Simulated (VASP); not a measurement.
# CdHg2Te3 in VASP: notebook

Runs on CdHg2Te3. Level: PBE. Tasks: single point.

Everything below comes from runs of VASP 6.6.1. Logs are shortened: lines on timing, memory, paths and dates and some standing lists are left out, and cuts for length are marked.

## 1. The cell of the first run

Symmetry: P6_3mc, No. 186, hexagonal system. Conventional cell: a = 4.691 Å, b = 4.691 Å, c = 23.080 Å, α = 90.00°, β = 90.00°, γ = 120.00°. Cd (site symmetry 3m) has 4 Te at 2.87 to 2.88 Å within 3.8 Å. Within 3.8 Å of Hg (site symmetry 3m) lie 4 Te at 2.88 to 2.89 Å. Within 3.8 Å of Hg (site symmetry 3m) lie 4 Te at 2.88 to 2.89 Å. Within 3.8 Å of Te (site symmetry 3m) lie 3 Hg at 2.88 Å and 1 Cd at 2.88 Å. Within 3.8 Å of Te (site symmetry 3m) lie 3 Cd at 2.87 Å and 1 Hg at 2.89 Å. Te (site symmetry 3m) has 4 Hg at 2.88 to 2.89 Å within 3.8 Å.

## 2. Single point, PBE

File INCAR:

```
  PREC = Accurate
  ENCUT = 520
  EDIFF = 1E-7
  ISMEAR = 0
  SIGMA = 0.1
  LREAL = False
  LASPH = True
  NELM = 60
  ALGO = Normal
  ISIF = 2
  LWAVE = False
  LCHARG = True
  GGA = PE
  LELF = True
  LVHAR = True
  NBANDS = 66
```

File KPOINTS:

```
Automatic mesh
0
Gamma
  6 6 1
```

File POSCAR:

```
CdHg2Te3
1.0
    4.6912177000      0.0000000000      0.0000000000
   -2.3456089000      4.0627137000      0.0000000000
    0.0000000000      0.0000000000     23.0799946000
Cd Hg Te
2 4 6
Direct
    0.3333333000      0.6666667000      0.9998310000
    0.6666667000      0.3333333000      0.4998310000
    0.3333333000      0.6666667000      0.3335800000
    0.3333333000      0.6666667000      0.6665590000
    0.6666667000      0.3333333000      0.1665590000
    0.6666667000      0.3333333000      0.8335800000
    0.3333333000      0.6666667000      0.1246150000
    0.3333333000      0.6666667000      0.4588150000
    0.3333333000      0.6666667000      0.7915990000
    0.6666667000      0.3333333000      0.2915990000
    0.6666667000      0.3333333000      0.6246150000
    0.6666667000      0.3333333000      0.9588150000
```

Potentials or basis: VASP PAW PBE potentials, release 64 (Cd, Hg, Te).

Run with:

```
$ cat potpaw_PBE.64/Cd/POTCAR potpaw_PBE.64/Hg/POTCAR potpaw_PBE.64/Te/POTCAR > POTCAR
$ mpirun -np 1 vasp_std > vasp.out
```

OUTCAR:

```text
PREC = Accurate
   ENCUT = 520
   EDIFF = 1E-7
   ISMEAR = 0
   LREAL = False
   LASPH = True
   NELM = 60
   ISIF = 2
   GGA = PE

 ion  position               nearest neighbor table
   1  0.333  0.667  1.000-  12 2.87  12 2.87  12 2.87   7 2.88
   2  0.667  0.333  0.500-   8 2.87   8 2.87   8 2.87  11 2.88
   3  0.333  0.667  0.334-  10 2.88  10 2.88  10 2.88   8 2.89
   4  0.333  0.667  0.667-  11 2.88  11 2.88  11 2.88   9 2.89
   5  0.667  0.333  0.167-   7 2.88   7 2.88   7 2.88  10 2.89
   6  0.667  0.333  0.834-   9 2.88   9 2.88   9 2.88  12 2.89
   7  0.333  0.667  0.125-   5 2.88   5 2.88   5 2.88   1 2.88
   8  0.333  0.667  0.459-   2 2.87   2 2.87   2 2.87   3 2.89
   9  0.333  0.667  0.792-   6 2.88   6 2.88   6 2.88   4 2.89
  10  0.667  0.333  0.292-   3 2.88   3 2.88   3 2.88   5 2.89
  11  0.667  0.333  0.625-   4 2.88   4 2.88   4 2.88   2 2.88
  12  0.667  0.333  0.959-   1 2.87   1 2.87   1 2.87   6 2.89

  LATTYP: Found a hexagonal cell.
 ALAT       =     4.6912177000
 C/A-ratio  =     4.9198302181

  Lattice vectors:

 A1 = (   4.6912177000,   0.0000000000,   0.0000000000)
 A2 = (  -2.3456089000,   4.0627137000,   0.0000000000)
 A3 = (   0.0000000000,   0.0000000000,  23.0799946000)

Analysis of symmetry for initial positions (statically):
=====================================================================
 Subroutine PRICEL returns:
 Original cell was already a primitive cell.

 Routine SETGRP: Setting up the symmetry group for a
 hexagonal supercell.

 Subroutine GETGRP returns: Found 12 space group operations
 (whereof  6 operations were pure point group operations)
 out of a pool of 24 trial point group operations.

The static configuration has the point symmetry C_3v.
 The point group associated with its full space group is C_6v.

Analysis of symmetry for dynamics (positions and initial velocities):
=====================================================================
 Subroutine PRICEL returns:
 Original cell was already a primitive cell.

 Routine SETGRP: Setting up the symmetry group for a
 hexagonal supercell.

 Subroutine GETGRP returns: Found 12 space group operations
 (whereof  6 operations were pure point group operations)
 out of a pool of 24 trial point group operations.

The dynamic configuration has the point symmetry C_3v.
 The point group associated with its full space group is C_6v.

 Subroutine INISYM returns: Found 12 space group operations
 (whereof  6 operations are pure point group operations),
 and found     1 'primitive' translations

----------------------------------------------------------------------------------------

                                     Primitive cell

  volume of cell :     439.8833

  direct lattice vectors                    reciprocal lattice vectors
     4.691217700  0.000000000  0.000000000     0.213164271  0.123070452  0.000000000
    -2.345608900  4.062713700  0.000000000     0.000000000  0.246140898  0.000000000
     0.000000000  0.000000000 23.079994600     0.000000000  0.000000000  0.043327566

  length of vectors
     4.691217700  4.691217723 23.079994600     0.246140900  0.246140898  0.043327566

  position of ions in fractional coordinates (direct lattice)
     0.333333300  0.666666700  0.999831000
     0.666666700  0.333333300  0.499831000
     0.333333300  0.666666700  0.333580000
     0.333333300  0.666666700  0.666559000
     0.666666700  0.333333300  0.166559000
     0.666666700  0.333333300  0.833580000
     0.333333300  0.666666700  0.124615000
     0.333333300  0.666666700  0.458815000
     0.333333300  0.666666700  0.791599000
     0.666666700  0.333333300  0.291599000
     0.666666700  0.333333300  0.624615000
     0.666666700  0.333333300  0.958815000

  ion indices of the primitive-cell ions
   primitive index   ion index
                 1           1
                 2           2
                 3           3
                 4           4
                 5           5
                 6           6
                 7           7
                 8           8
[... 48 lines left out ...]
  Thomas-Fermi vector in A             =   2.158932
   LORBIT       =      0    0 simple, 1 ext, 2 COOP (PROOUT), +10 PAW based schemes
   GGA     = PE    functional components
   LHFCALC =     F    Hartree Fock is set to
   AEXX    =    0.0000 exact exchange contribution
   IVDW    =     0    specifies the selected vdW correction
   LEPSILON=     F    determine dielectric tensor
   LRPA    =     F    only Hartree local field effects (RPA)
 non-spin polarized calculation
 Gauss-broadening in eV      SIGMA  =   0.10
  energy-cutoff  :      520.00
  volume of cell :      439.88
 maximum number of plane-waves:     11899
 NGX is ok and might be reduce to    36

 number of electron     107.9999986 magnetization

 Free energy of the ion-electron system (eV)
  ---------------------------------------------------
  ext. energy  EPLUGINS =         0.00000000
  ---------------------------------------------------
  free energy    TOTEN  =       -24.09515051 eV

  energy without entropy =      -24.09100017  energy(sigma->0) =      -24.09307534

 E-fermi :   2.1281     XC(G=0):  -8.3287

 val. band max:        2.1155359081   @ k =   0.0000   0.0000   0.0000
 cond. band min:       2.8402042109   @ k =   0.0000   0.0000   0.0000
 fundamental gap:      0.7246683028
 Fermi energy:         2.1280683244

 k-point     1 :       0.0000    0.0000    0.0000
  band No.  band energies     occupation
      1      -9.1565      2.00000
      2      -9.1019      2.00000
      3      -8.9786      2.00000
      4      -8.8614      2.00000
      5      -8.7504      2.00000
      6      -8.6892      2.00000
[... 58 lines left out ...]
     65       6.6727      0.00000
     66       6.6737      0.00000

 k-point     2 :       0.1667   -0.0000    0.0000
  band No.  band energies     occupation
      1      -9.0615      2.00000
      2      -9.0117      2.00000
      3      -8.9003      2.00000
      4      -8.7945      2.00000
      5      -8.7018      2.00000
      6      -8.6472      2.00000
[... 403 lines left out ...]
     65       7.3079      0.00000
     66       7.3698      0.00000

------------------------ aborting loop because EDIFF is reached ----------------------------------------

  FORCE on cell =-STRESS in cart. coord.  units (eV):
  Direction    XX          YY          ZZ          XY          YZ          ZX
  --------------------------------------------------------------------------------------
  -------------------------------------------------------------------------------------
  Total        0.3025097      0.3025097      0.2205566     -0.0000000      0.0000000      0.0000000
  in kB        1.1018243      1.1018243      0.8033285     -0.0000000      0.0000000      0.0000000
  external PRESSURE =       1.0023257 kB  Pullay stress =       0.0000000 kB

 VOLUME and BASIS-vectors are now :
 -----------------------------------------------------------------------------
  energy-cutoff  :      520.00
  volume of cell :      439.88
      direct lattice vectors                 reciprocal lattice vectors
     4.691217700  0.000000000  0.000000000     0.213164271  0.123070452  0.000000000
    -2.345608900  4.062713700  0.000000000     0.000000000  0.246140898  0.000000000
     0.000000000  0.000000000 23.079994600     0.000000000  0.000000000  0.043327566

 POSITION                                       TOTAL-FORCE (eV/Angst)
 -----------------------------------------------------------------------------------
     -0.00000      2.70848     23.07609        -0.000000     -0.000000      0.005513
      2.34561      1.35424     11.53610         0.000000      0.000000      0.005513
     -0.00000      2.70848      7.69902         0.000000     -0.000000      0.012104
     -0.00000      2.70848     15.38418        -0.000000     -0.000000      0.008328
      2.34561      1.35424      3.84418        -0.000000      0.000000      0.008328
      2.34561      1.35424     19.23902        -0.000000      0.000000      0.012104
     -0.00000      2.70848      2.87611         0.000000     -0.000000     -0.003881
     -0.00000      2.70848     10.58945         0.000000     -0.000000     -0.009573
     -0.00000      2.70848     18.27010         0.000000      0.000000     -0.012491
      2.34561      1.35424      6.73010        -0.000000      0.000000     -0.012491
      2.34561      1.35424     14.41611        -0.000000      0.000000     -0.003881
      2.34561      1.35424     22.12945        -0.000000      0.000000     -0.009573
 -----------------------------------------------------------------------------------
    total drift:                               -0.000410      0.000237     -0.000389

  FREE ENERGIE OF THE ION-ELECTRON SYSTEM (eV)
  ---------------------------------------------------
  free  energy   TOTEN  =       -24.0951505095 eV

  energy  without entropy=      -24.0910001669  energy(sigma->0) =      -24.09307534
```

It took 4.2 min on 1 thread of Intel Xeon 6975P-C (Granite Rapids), shared host; peak memory 0.6 GiB.

What came out:

```
Free energy            : -24.0952 eV
Pressure               : 0.1 GPa
Largest force          : 0.012 eV/Å
Band gap on the k mesh : zero (filled and empty bands touch)
```

Forces on the atoms (eV/Å):
```
Cd   0.000  0.000  0.006
Cd   0.000  0.000  0.006
Hg   0.000  0.000  0.012
Hg   0.000  0.000  0.008
Hg   0.000  0.000  0.008
Hg   0.000  0.000  0.012
Te   0.000  0.000 -0.004
Te   0.000  0.000 -0.010
Te   0.000  0.000 -0.012
Te   0.000  0.000 -0.012
Te   0.000  0.000 -0.004
Te   0.000  0.000 -0.010
```

Caveat: semilocal functionals underestimate gaps, and a narrow one can read as zero; spin-orbit coupling is left out, which moves the levels of the heavy elements.

## 3. Single point, PBE

File INCAR:

```
PREC = Accurate
ENCUT = 520
EDIFF = 1E-7
ISMEAR = 0
SIGMA = 0.2
LREAL = False
LASPH = True
NELM = 100
ALGO = Normal
ISIF = 2
LWAVE = False
LCHARG = False
GGA = PE
NBANDS = 66
```

File KPOINTS:

```
regular mesh
0
Gamma
  6 6 1
```

File POSCAR:

```
CdHg2Te3
1.0
    4.6912176983      0.0000000289      0.0000000000
   -2.3456088742      4.0627136870      0.0000000000
    0.0000000000      0.0000000000     23.0799946000
Cd Hg Te
2 4 6
Direct
    0.3333333333      0.6666666667      0.9998310000
    0.6666666667      0.3333333333      0.4998310000
    0.3333333333      0.6666666667      0.3335800000
    0.3333333333      0.6666666667      0.6665590000
    0.6666666667      0.3333333333      0.1665590000
    0.6666666667      0.3333333333      0.8335800000
    0.3333333333      0.6666666667      0.1246150000
    0.3333333333      0.6666666667      0.4588150000
    0.3333333333      0.6666666667      0.7915990000
    0.6666666667      0.3333333333      0.2915990000
    0.6666666667      0.3333333333      0.6246150000
    0.6666666667      0.3333333333      0.9588150000
```

Potentials or basis: VASP PAW PBE potentials, release 64 (Cd, Hg, Te).

Run with:

```
$ cat potpaw_PBE.64/Cd/POTCAR potpaw_PBE.64/Hg/POTCAR potpaw_PBE.64/Te/POTCAR > POTCAR
$ mpirun -np 1 vasp_std > vasp.out
```

Wall time 3.7 min (1 thread of Intel Xeon 6975P-C (Granite Rapids), shared host); peak memory 0.61 GiB.

It converged, with:

| Property | Result |
| --- | --- |
| Free energy | -24.1003 eV |
| Pressure | 0.1 GPa |
| Largest force | 0.012 eV/Å |
| Band gap on the k mesh | zero (filled and empty bands touch) |

Forces in eV/Å, atoms in the order of the input:
```
Cd   0.000  0.000  0.005
Cd   0.000  0.000  0.005
Hg   0.000  0.000  0.012
Hg   0.000  0.000  0.008
Hg   0.000  0.000  0.008
Hg   0.000  0.000  0.012
Te   0.000  0.000 -0.003
Te   0.000  0.000 -0.009
Te   0.000  0.000 -0.012
Te   0.000  0.000 -0.012
Te   0.000  0.000 -0.003
Te   0.000  0.000 -0.009
```

Levels at points of the mesh, in eV from the Fermi level:
| k point | band 52 | band 53 | band 54 | band 55 | band 56 | band 57 |
| --- | --- | --- | --- | --- | --- | --- |
| (0.00, 0.00, 0.00) | -0.22 | -0.15 | -0.08 | -0.08 | 0.65 | 0.77 |
| (0.50, 0.00, 0.00) | -1.19 | -1.13 | -0.89 | 1.21 | 1.53 | 1.64 |

Caveat: semilocal functionals underestimate gaps, and a narrow one can read as zero; spin-orbit coupling is left out, which moves the levels of the heavy elements.

## 4. Single point, PBE

File INCAR:

```
  PREC = Accurate
  ENCUT = 520
  EDIFF = 1E-6
  ISMEAR = 0
  SIGMA = 0.2
  LREAL = F
  LASPH = T
  NELM = 60
  ALGO = Normal
  ISIF = 2
  LWAVE = F
  LCHARG = F
  GGA = PE
  NBANDS = 66
```

File KPOINTS:

```
Automatic mesh
0
Gamma
  6 6 1
```

File POSCAR:

```
CdHg2Te3
1.0
    4.6890494371      0.0009188726     -0.0037409872
   -2.3437754688      4.0654472872      0.0026402061
   -0.0183320340      0.0044863404     23.0845965701
Cd Hg Te
2 4 6
Direct
    0.3334744334      0.6661022975      0.9998854413
    0.6659289256      0.3343689574      0.4999106502
    0.3312265092      0.6631689852      0.3337834345
    0.3342413625      0.6662562528      0.6665617702
    0.6681645736      0.3349021540      0.1665166755
    0.6676952299      0.3349357635      0.8337780061
    0.3343529880      0.6682309657      0.1245263591
    0.3325131519      0.6679474854      0.4587661321
    0.3341192920      0.6685094466      0.7914919073
    0.6645970731      0.3300781305      0.2914614037
    0.6671129579      0.3328489198      0.6245649278
    0.6665735029      0.3326506416      0.9587512923
```

Run with:

```
$ cat potpaw_PBE.64/Cd/POTCAR potpaw_PBE.64/Hg/POTCAR potpaw_PBE.64/Te/POTCAR > POTCAR
$ mpirun -np 1 vasp_std > vasp.out
```

Wall time 9.4 min (1 thread of Intel Xeon 6975P-C (Granite Rapids), shared host); peak memory 0.81 GiB.

The run converged. Its results:

- Free energy: -24.1003 eV
- Pressure: 0.1 GPa
- Largest force: 0.012 eV/Å
- Band gap on the k mesh: zero (filled and empty bands touch)

Forces on the atoms (eV/Å):
```
Cd   0.000  0.001 -0.005
Cd   0.002  0.000 -0.004
Hg   0.001  0.002 -0.011
Hg  -0.002  0.001  0.005
Hg  -0.001 -0.002  0.007
Hg  -0.001  0.000 -0.011
Te   0.000 -0.001  0.003
Te   0.000 -0.002  0.005
Te   0.001 -0.002  0.001
Te   0.000  0.003  0.002
Te  -0.001  0.000  0.002
Te   0.000  0.000  0.006
```

Levels at points of the mesh, in eV from the Fermi level:
```
           k point  band 52  band 53  band 54  band 55  band 56  band 57
(0.00, 0.00, 0.00)    -0.22    -0.16    -0.08    -0.07     0.66     0.78
(0.50, 0.00, 0.00)    -1.20    -1.13    -0.88     1.20     1.52     1.64
(0.00, 0.50, 0.00)    -1.20    -1.12    -0.88     1.21     1.52     1.64
(0.50, 0.50, 0.00)    -1.20    -1.13    -0.88     1.20     1.52     1.63
```

Caveat: semilocal functionals underestimate gaps, and a narrow one can read as zero; spin-orbit coupling is left out, which moves the levels of the heavy elements.

## 5. Single point, PBE

File INCAR:

```
  ALGO = Fast
  EDIFF = 1E-7
  ENCUT = 520
  GGA = PE
  ISIF = 2
  ISMEAR = 0
  LASPH = T
  LCHARG = F
  LREAL = F
  LWAVE = F
  NBANDS = 66
  NELM = 100
  PREC = Accurate
  SIGMA = 0.1
```

File KPOINTS:

```
k-points
0
Gamma
  12 12 2
```

File POSCAR:

```
CdHg2Te3
1.0
    4.6912176983      0.0000000289      0.0000000000
   -2.3456088742      4.0627136870      0.0000000000
    0.0000000000      0.0000000000     23.0799946000
Cd Hg Te
2 4 6
Direct
    0.3333333333      0.6666666667      0.9998310000
    0.6666666667      0.3333333333      0.4998310000
    0.3333333333      0.6666666667      0.3335800000
    0.3333333333      0.6666666667      0.6665590000
    0.6666666667      0.3333333333      0.1665590000
    0.6666666667      0.3333333333      0.8335800000
    0.3333333333      0.6666666667      0.1246150000
    0.3333333333      0.6666666667      0.4588150000
    0.3333333333      0.6666666667      0.7915990000
    0.6666666667      0.3333333333      0.2915990000
    0.6666666667      0.3333333333      0.6246150000
    0.6666666667      0.3333333333      0.9588150000
```

Run with:

```
$ cat potpaw_PBE.64/Cd/POTCAR potpaw_PBE.64/Hg/POTCAR potpaw_PBE.64/Te/POTCAR > POTCAR
$ mpirun -np 1 vasp_std > vasp.out
```

Wall time 32 min (1 thread of Oxide Virtual Turin-like, shared host); peak memory 1.1 GiB.

It converged, with:

```
Free energy            : -24.1269 eV
Pressure               : 0.1 GPa
Largest force          : 0.004 eV/Å
Band gap on the k mesh : zero (filled and empty bands touch)
```

Forces in eV/Å, atoms in the order of the input:
```
Cd   0.000  0.000  0.000
Cd   0.000  0.000  0.000
Hg   0.000  0.000  0.002
Hg   0.000  0.000  0.001
Hg   0.000  0.000  0.001
Hg   0.000  0.000  0.002
Te   0.000  0.000  0.003
Te   0.000  0.000 -0.004
Te   0.000  0.000  0.000
Te   0.000  0.000  0.000
Te   0.000  0.000  0.003
Te   0.000  0.000 -0.004
```

Levels at points of the mesh, in eV from the Fermi level:
```
           k point  band 52  band 53  band 54  band 55  band 56  band 57
(0.00, 0.00, 0.00)    -0.20    -0.14    -0.06    -0.06     0.67     0.79
(0.50, 0.00, 0.00)    -1.18    -1.12    -0.87     1.22     1.54     1.66
(0.00, 0.00, 0.50)    -0.11    -0.11    -0.11     0.43     0.43     0.77
(0.50, 0.00, 0.50)    -1.31    -0.95    -0.95     1.42     1.42     1.66
```

Caveat: semilocal functionals underestimate gaps, and a narrow one can read as zero; spin-orbit coupling is left out, which moves the levels of the heavy elements.

## 6. The runs side by side

```tsv
cell	k mesh	smearing	gap on the mesh (eV)	pressure (GPa)	largest force (eV/Å)
a = 4.691, b = 4.691, c = 23.080 Å, angles 90.0, 90.0, 120.0°, 12 atoms, atomic positions A	6 × 6 × 1	gaussian 0.1 eV	none	0.1	0.01
a = 4.691, b = 4.691, c = 23.080 Å, angles 90.0, 90.0, 120.0°, 12 atoms, atomic positions A	6 × 6 × 1	gaussian 0.2 eV	none	0.1	0.01
a = 4.689, b = 4.693, c = 23.085 Å, angles 89.9, 90.1, 120.0°, 12 atoms, atomic positions B	6 × 6 × 1	gaussian 0.2 eV	none	0.1	0.01
a = 4.691, b = 4.691, c = 23.080 Å, angles 90.0, 90.0, 120.0°, 12 atoms, atomic positions A	12 × 12 × 2	gaussian 0.1 eV	none	0.1	-
```

Alike in all rows: task single point; level PBE; potentials or basis VASP PAW PBE potentials, release 64 (Cd, Hg, Te); no spin polarisation; cutoff (eV) 520.

Caveats: semilocal functionals underestimate gaps, and a narrow one can read as zero; spin-orbit coupling is left out, which moves the levels of the heavy elements.

Total energies depend on the potentials used, so only differences within one code and one set of settings carry meaning.

The gap in the log of VASP goes by the Fermi energy; the results here count the filled bands.